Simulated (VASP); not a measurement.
# Al3Pd (Cmc2_1) in VASP: further runs

Al3Pd is run at these levels: PBE; tasks: relaxation of cell and atoms, single point.

Program: VASP 6.6.1. These are calculated values, not measurements. Logs are shortened: lines on timing, memory, paths and dates and some standing lists are left out, and cuts for length are marked.

### Step 1. The cell of the first run

The structure is orthorhombic, space group Cmc2_1 (No. 36). Conventional cell: a = 5.275 Å, b = 6.357 Å, c = 7.975 Å, α = 90.00°, β = 90.00°, γ = 90.00°. Within 3.4 Å of Al (site symmetry 1) lie 8 Al at 2.55 to 3.29 Å and 3 Pd at 2.56 to 2.82 Å. Al (site symmetry m) has 8 Al at 2.66 to 3.29 Å and 3 Pd at 2.69 to 2.72 Å within 3.5 Å. Within 3.4 Å of Pd (site symmetry m) lie 9 Al at 2.56 to 2.82 Å.

### Step 2. Relaxation of cell and atoms, PBE

Contents of INCAR:

```
SYSTEM = Al3Pd
PREC = Accurate
ENCUT = 600
EDIFF = 1E-6
ISMEAR = 0
SIGMA = 0.1
LREAL = .FALSE.
LASPH = .TRUE.
NELM = 60
ALGO = Normal
ISIF = 3
LWAVE = .FALSE.
LCHARG = .FALSE.
GGA = PE
IBRION = 2
NSW = 90
EDIFFG = -0.04
```

Contents of KPOINTS:

```
regular mesh
0
G
  4 4 2
  0 0 0
```

Contents of POSCAR:

```
Al3Pd
1.0
    2.6375683515     -3.1783620907      0.0000000000
    2.6375683515      3.1783620907      0.0000000000
    0.0000000000      0.0000000000      7.9745001943
Al Pd
6 2
Direct
    0.0568450081      0.4265360820      0.7616516721
    0.9431549919      0.5734639180      0.2616516721
    0.5734639180      0.9431549919      0.7616516721
    0.4265360820      0.0568450081      0.2616516721
    0.5322852873      0.4677147127      0.0015579878
    0.4677147127      0.5322852873      0.5015579878
    0.1056743976      0.8943256024      0.9752982558
    0.8943256024      0.1056743976      0.4752982558
```

Potentials or basis: VASP PAW PBE potentials, release 64 (Al, Pd).

On the command line:

```bash
$ cat potpaw_PBE.64/Al/POTCAR potpaw_PBE.64/Pd/POTCAR > POTCAR
$ mpirun -np 1 vasp_std > vasp.out
```

OUTCAR:

```text
SYSTEM = Al3Pd
   PREC = Accurate
   ENCUT = 600
   EDIFF = 1E-6
   ISMEAR = 0
   LREAL = .FALSE.
   LASPH = .TRUE.
   NELM = 60
   ISIF = 3
   GGA = PE
   IBRION = 2
   NSW = 90
   EDIFFG = -0.04

 ion  position               nearest neighbor table
   1  0.057  0.427  0.762-   3 2.55   7 2.56   8 2.66   6 2.66   5 2.72   3 2.73   7 2.82   5 2.92
                             3 3.18   3 3.18   6 3.29
   2  0.943  0.573  0.262-   4 2.55   8 2.56   7 2.66   5 2.66   6 2.72   4 2.73   8 2.82   6 2.92
                             4 3.18   4 3.18   5 3.29
   3  0.573  0.943  0.762-   1 2.55   7 2.56   8 2.66   6 2.66   5 2.72   1 2.73   7 2.82   5 2.92
                             1 3.18   1 3.18   6 3.29
   4  0.427  0.057  0.262-   2 2.55   8 2.56   7 2.66   5 2.66   6 2.72   2 2.73   8 2.82   6 2.92
                             2 3.18   2 3.18   5 3.29
   5  0.532  0.468  0.002-   2 2.66   4 2.66   7 2.69   7 2.69   7 2.72   3 2.72   1 2.72   3 2.92
                             1 2.92   4 3.29   2 3.29
   6  0.468  0.532  0.502-   1 2.66   3 2.66   8 2.69   8 2.69   8 2.72   2 2.72   4 2.72   2 2.92
                             4 2.92   1 3.29   3 3.29
   7  0.106  0.894  0.975-   1 2.56   3 2.56   2 2.66   4 2.66   5 2.69   5 2.69   5 2.72   3 2.82
                             1 2.82
   8  0.894  0.106  0.475-   2 2.56   4 2.56   3 2.66   1 2.66   6 2.69   6 2.69   6 2.72   2 2.82
                             4 2.82

  LATTYP: Found a base centered orthorhombic cell.
 ALAT       =     5.2751367030
 B/A-ratio  =     1.2050349667
 C/A-ratio  =     1.5117144149

  Lattice vectors:

 A1 = (   2.6375683515,  -3.1783620907,   0.0000000000)
 A2 = (   2.6375683515,   3.1783620907,   0.0000000000)
 A3 = (   0.0000000000,   0.0000000000,   7.9745001943)

Analysis of symmetry for initial positions (statically):
=====================================================================
 Subroutine PRICEL returns:
 Original cell was already a primitive cell.

 Routine SETGRP: Setting up the symmetry group for a
 base centered orthorhombic supercell.

 Subroutine GETGRP returns: Found  4 space group operations
 (whereof  2 operations were pure point group operations)
 out of a pool of  8 trial point group operations.

The static configuration has the point symmetry C_1h.
 The point group associated with its full space group is C_2v.

Analysis of symmetry for dynamics (positions and initial velocities):
=====================================================================
 Subroutine PRICEL returns:
 Original cell was already a primitive cell.

 Routine SETGRP: Setting up the symmetry group for a
 base centered orthorhombic supercell.

 Subroutine GETGRP returns: Found  4 space group operations
 (whereof  2 operations were pure point group operations)
 out of a pool of  8 trial point group operations.

The dynamic configuration has the point symmetry C_1h.
 The point group associated with its full space group is C_2v.

 Subroutine INISYM returns: Found  4 space group operations
 (whereof  2 operations are pure point group operations),
 and found     1 'primitive' translations

----------------------------------------------------------------------------------------

                                     Primitive cell

  volume of cell :     133.7028

  direct lattice vectors                    reciprocal lattice vectors
     2.637568352 -3.178362091  0.000000000     0.189568547 -0.157313731  0.000000000
     2.637568352  3.178362091  0.000000000     0.189568547  0.157313731  0.000000000
     0.000000000  0.000000000  7.974500194     0.000000000  0.000000000  0.125399709

  length of vectors
     4.130224254  4.130224254  7.974500194     0.246340910  0.246340910  0.125399709

  position of ions in fractional coordinates (direct lattice)
     0.056845008  0.426536082  0.761651672
     0.943154992  0.573463918  0.261651672
     0.573463918  0.943154992  0.761651672
     0.426536082  0.056845008  0.261651672
     0.532285287  0.467714713  0.001557988
     0.467714713  0.532285287  0.501557988
     0.105674398  0.894325602  0.975298256
     0.894325602  0.105674398  0.475298256

  ion indices of the primitive-cell ions
   primitive index   ion index
                 1           1
                 2           2
                 3           3
                 4           4
                 5           5
                 6           6
                 7           7
                 8           8

----------------------------------------------------------------------------------------

 KPOINTS: regular mesh

Automatic generation of k-mesh.
 Grid dimensions read from file:
 generate k-points for:    4    4    2

 Generating k-lattice:

  Cartesian coordinates                     Fractional coordinates (reciprocal lattice)
     0.047392137 -0.039328433  0.000000000     0.250000000 -0.000000000  0.000000000
     0.047392137  0.039328433  0.000000000    -0.000000000  0.250000000  0.000000000
     0.000000000  0.000000000  0.062699854     0.000000000  0.000000000  0.500000000

  Length of vectors
     0.061585228  0.061585228  0.062699854

  Shift w.r.t. Gamma in fractional coordinates (k-lattice)
     0.000000000  0.000000000  0.000000000

 Subroutine IBZKPT returns following result:
 ===========================================

 Found     14 irreducible k-points:

 Following reciprocal coordinates:
            Coordinates               Weight
  0.000000  0.000000  0.000000      1.000000
  0.250000  0.000000  0.000000      4.000000
  0.500000  0.000000  0.000000      2.000000
  0.250000  0.250000  0.000000      2.000000
  0.500000  0.250000  0.000000      4.000000
 -0.250000  0.250000  0.000000      2.000000
  0.500000  0.500000  0.000000      1.000000
  0.000000  0.000000  0.500000      1.000000
  0.250000  0.000000  0.500000      4.000000
  0.500000  0.000000  0.500000      2.000000
  0.250000  0.250000  0.500000      2.000000
  0.500000  0.250000  0.500000      4.000000
 -0.250000  0.250000  0.500000      2.000000
  0.500000  0.500000  0.500000      1.000000
   k-points           NKPTS =     14   k-points in BZ     NKDIM =     14   number of bands    NBANDS=     24
   number of dos      NEDOS =    301   number of ions     NIONS =      8
   total plane-waves  NPLWV =  82944
   dimension x,y,z NGX =    36 NGY =   36 NGZ =   64
   dimension x,y,z NGXF=    72 NGYF=   72 NGZF=  128
   ions per type =               6   2
   NGX,Y,Z   is equivalent  to a cutoff of  14.49, 14.49, 13.34 a.u.
   NGXF,Y,Z  is equivalent  to a cutoff of  28.98, 28.98, 26.68 a.u.
 SYSTEM =  Al3Pd
   PREC   = accura    normal or accurate (medium, high low for compatibility)
   ISTART =      0    job   : 0-new  1-cont  2-samecut
   ICHARG =      2    charge: 1-file 2-atom 10-const
   ISPIN  =      1    spin polarized calculation?
   LNONCOLLINEAR =      F non collinear calculations
   LSORBIT =      F    spin-orbit coupling
   LASPH  =      T    aspherical Exc in radial PAW
   ENCUT  =  600.0 eV  44.10 Ry    6.64 a.u.   8.25  8.25 15.93*2*pi/ulx,y,z
   NELM   =     60;   NELMIN=  2; NELMDL= -5     # of ELM steps
   EDIFF  = 0.1E-05   stopping-criterion for ELM
   LREAL  =      F    real-space projection
   EDIFFG = -.4E-01   stopping-criterion for IOM
   NSW    =     90    number of steps for IOM
   IBRION =      2    ionic relax: 0-MD 1-quasi-New 2-CG
   NFREE  =      1    steps in history (QN), initial steepest desc. (CG)
   ISIF   =      3    stress and relaxation
   ISYM   =      2    0-nonsym 1-usesym 2-fastsym
   POTIM  = 0.5000    time-step for ionic-motion
   TEBEG  =    0.0;   TEEND  =   0.0 temperature during run
   PSTRESS=    0.0 pullay stress
   NELECT =      38.0000    total number of electrons
   NUPDOWN=      -1.0000    fix difference up-down
   EMIN   =  10.00;   EMAX   =-10.00  energy-range for DOS
   EFERMI =   0.00;   METHOD = LEGACY
   ISMEAR =     0;   SIGMA  =   0.10  broadening in eV -4-tet -1-fermi 0-gaus
   EFERMI_NEDOS =   21; number of points for ismear=-14 and -15
   IALGO  =     38    algorithm
   IMIX   =      4    mixing-type and parameters
     AMIX     =   0.40;   BMIX     =  1.00
     AMIX_MAG =   1.60;   BMIX_MAG =  1.00
  volume/ion in A,a.u.               =      16.71       112.78
  Fermi-wavevector in a.u.,A,eV,Ry     =   1.076356  2.034017 15.762917  1.158542
  Thomas-Fermi vector in A             =   2.212238
   LORBIT       =      0    0 simple, 1 ext, 2 COOP (PROOUT), +10 PAW based schemes
   GGA     = PE    functional components
   LHFCALC =     F    Hartree Fock is set to
   AEXX    =    0.0000 exact exchange contribution
   IVDW    =     0    specifies the selected vdW correction
   LEPSILON=     F    determine dielectric tensor
   LRPA    =     F    only Hartree local field effects (RPA)
 conjugate gradient relaxation of ions
 non-spin polarized calculation
 Gauss-broadening in eV      SIGMA  =   0.10
  energy-cutoff  :      600.00
  volume of cell :      133.70
 maximum number of plane-waves:      4484
 NGX is ok and might be reduce to    36
   NGX = 17   NGY = 17   NGZ = 31

--------------------------------------- Ionic step        1  -------------------------------------------

 number of electron      38.0000004 magnetization

 Free energy of the ion-electron system (eV)
  ---------------------------------------------------
  ext. energy  EPLUGINS =         0.00000000
  ---------------------------------------------------
  free energy    TOTEN  =       -35.76012467 eV

  energy without entropy =      -35.75372518  energy(sigma->0) =      -35.75692493

------------------------ aborting loop because EDIFF is reached ----------------------------------------

  FORCE on cell =-STRESS in cart. coord.  units (eV):
  Direction    XX          YY          ZZ          XY          YZ          ZX
  --------------------------------------------------------------------------------------
  -------------------------------------------------------------------------------------
  Total        0.1573150      1.6506740     -1.9969490      0.0000000      0.0000000      0.0000000
  in kB        1.8851251     19.7802292    -23.9296852      0.0000000      0.0000000      0.0000000
  external PRESSURE =      -0.7547769 kB  Pullay stress =       0.0000000 kB
[... 107 lines left out ...]
  FREE ENERGIE OF THE ION-ELECTRON SYSTEM (eV)
  ---------------------------------------------------
  free  energy   TOTEN  =       -35.7977752156 eV

  energy  without entropy=      -35.7905274967  energy(sigma->0) =      -35.79415136

[... ionic steps 4 to 14 ...]

--------------------------------------- Ionic step       15  -------------------------------------------

 number of electron      38.0000000 magnetization

------------------------ aborting loop because EDIFF is reached ----------------------------------------
[... 79 lines left out ...]
--------------------------------------- Ionic step       17  -------------------------------------------

 number of electron      37.9999996 magnetization

 Free energy of the ion-electron system (eV)
  ---------------------------------------------------
  ext. energy  EPLUGINS =         0.00000000
  ---------------------------------------------------
  free energy    TOTEN  =       -35.85426686 eV

  energy without entropy =      -35.85411687  energy(sigma->0) =      -35.85419187

 E-fermi :   8.2804     XC(G=0): -10.6958

 val. band max:        8.0845098522   @ k =   0.5000   0.0000   0.0000
 cond. band min:       8.4627473124   @ k =   0.5000   0.5000   0.0000
 fundamental gap:      0.3782374602
 Fermi energy:         8.2803837232

 k-point     1 :       0.0000    0.0000    0.0000
  band No.  band energies     occupation
      1      -2.1785      2.00000
      2      -0.0409      2.00000
      3       0.6291      2.00000
      4       3.3687      2.00000
      5       3.4228      2.00000
      6       3.6122      2.00000
[... 402 lines left out ...]
  FREE ENERGIE OF THE ION-ELECTRON SYSTEM (eV)
  ---------------------------------------------------
  free  energy   TOTEN  =       -35.8542668585 eV

  energy  without entropy=      -35.8541168746  energy(sigma->0) =      -35.85419187

 reached required accuracy - stopping structural energy minimisation
```

It took 5.6 min on 1 thread of Intel Xeon 6975P-C (Granite Rapids), shared host; peak memory 0.31 GiB.

What came out:

```
Free energy                           : -35.8543 eV
Relaxed volume                        : 16.52 Å³/atom
Relaxed cell                          : a = 4.192 Å, b = 4.192 Å, c = 7.701 Å, α = 90.00°, β = 90.00°, γ = 102.41°
Space group after relaxing (to 0.1 Å) : Cmc2_1 (No. 36)
Energy gained by relaxing             : 11.8 meV/atom
Ionic steps                           : 17
Pressure after relaxing               : 0.2 GPa
Largest force after relaxing          : 0.036 eV/Å
Band gap on the k mesh                : zero (bands 19 and 20 overlap by 2.80 eV)
```

Forces in eV/Å, atoms in the order of the input:
```
Al   0.017  0.029  0.014
Al  -0.017 -0.029  0.014
Al  -0.017  0.029  0.014
Al   0.017 -0.029  0.014
Al   0.000 -0.005 -0.028
Al   0.000  0.005 -0.028
Pd   0.000 -0.002  0.001
Pd   0.000  0.002  0.001
```

The path:
```tsv
step	energy change (eV)	largest force (eV/Å)	pressure (GPa)	volume (Å³)
1	0.0000	0.0943	-0.08	133.70
2	-0.0309	0.1275	0.28	133.53
3	-0.0377	0.1495	0.53	133.40
4	-0.0377	0.1529	0.56	133.39
5	-0.0439	0.0962	-0.40	134.64
6	-0.0440	0.0939	-0.47	134.74
7	-0.0481	0.1002	-0.08	134.30
8	-0.0488	0.1261	0.13	134.04
9	-0.0531	0.1177	0.10	133.97
10	-0.0651	0.1029	0.02	133.77
11	-0.0827	0.1275	-0.09	133.36
12	-0.0580	0.2251	-0.14	132.52
13	-0.0856	0.1445	-0.12	133.18
14	-0.0915	0.0699	0.02	132.25
15	-0.0923	0.0517	-0.04	132.50
16	-0.0934	0.0606	0.28	131.92
17	-0.0941	0.0363	0.15	132.14
```

Final structure:
```
CELL_PARAMETERS angstrom
2.62616 -3.26707 0.00000
2.62616 3.26707 0.00000
0.00000 0.00000 7.70074
ATOMIC_POSITIONS crystal
Al 0.04082 0.44472 0.75843
Al 0.95918 0.55528 0.25843
Al 0.55528 0.95918 0.75843
Al 0.44472 0.04082 0.25843
Al 0.50477 0.49523 0.00907
Al 0.49523 0.50477 0.50907
Pd 0.08393 0.91607 0.97424
Pd 0.91607 0.08393 0.47424
```

Caveat: the k points lie up to 0.41 Å⁻¹ apart in the final cell, too coarse for converged energies and pressures of a metal.

### Step 3. Single point, PBE

This run uses another cell than the first one, of 16.75 Å³/atom.

Contents of INCAR:

```
SYSTEM = Al3Pd
  ALGO = Fast
  EDIFF = 1E-6
  ENCUT = 520
  GGA = PE
  ISIF = 2
  ISMEAR = 0
  LASPH = .True.
  LCHARG = .False.
  LREAL = .False.
  LWAVE = .False.
  NBANDS = 29
  NELM = 100
  PREC = Accurate
  SIGMA = 0.1
```

Contents of KPOINTS:

```
k-points
0
Gamma
  10 10 6
  0 0 0
```

Contents of POSCAR:

```
Al3Pd
1.0
    2.6375888885     -3.1696496750      0.0000000000
    2.6375888885      3.1696496750      0.0000000000
    0.0000000000      0.0000000000      8.0123859268
Al Pd
6 2
Direct
    0.4255383437      0.0588769675      0.2380284072
    0.5744616563      0.9411230325      0.7380284072
    0.9411230325      0.5744616563      0.2380284072
    0.0588769675      0.4255383437      0.7380284072
    0.4637766133      0.5362233867      0.9996106685
    0.5362233867      0.4637766133      0.4996106685
    0.8922539094      0.1077460906      0.0241729295
    0.1077460906      0.8922539094      0.5241729295
```

Potentials or basis: VASP PAW PBE potentials, release 64 (Al, Pd).

On the command line:

```bash
$ cat potpaw_PBE.64/Al/POTCAR potpaw_PBE.64/Pd/POTCAR > POTCAR
$ mpirun -np 1 vasp_std > vasp.out
```

Wall time 3.7 min (1 thread of Intel Xeon 6975P-C (Granite Rapids), shared host); peak memory 0.51 GiB.

The run converged. Its results:

| Property | Result |
| --- | --- |
| Free energy | -35.8575 eV |
| Pressure | 0.0 GPa |
| Band gap on the k mesh | zero (bands 19 and 20 overlap by 3.73 eV) |

Stress tensor (GPa, compression positive):
```
 0.03  0.00  0.00
 0.00 -0.05  0.00
 0.00  0.00  0.04
```

Levels at points of the mesh, in eV from the Fermi level:
```csv
k point,band 16,band 17,band 18,band 19,band 20,band 21,band 22,band 23
"(0.00, 0.00, 0.00)",-1.41,-0.83,-0.56,0.92,1.15,1.36,1.57,1.82
"(0.50, 0.00, 0.00)",-2.64,-0.50,0.21,0.76,1.00,1.32,1.54,1.72
"(0.50, 0.50, 0.00)",-3.01,-2.72,-2.46,-2.18,-1.93,-0.07,-0.02,1.91
"(0.00, 0.00, 0.50)",-1.41,-1.26,-1.26,0.97,0.97,1.84,1.84,3.07
"(0.50, 0.00, 0.50)",-2.14,-1.42,-1.42,-0.01,-0.01,1.25,1.25,3.08
"(0.50, 0.50, 0.50)",-3.12,-2.67,-2.67,-1.60,-1.60,0.64,0.64,1.54
```

The gap in the log of VASP goes by the Fermi energy; the results here count the filled bands.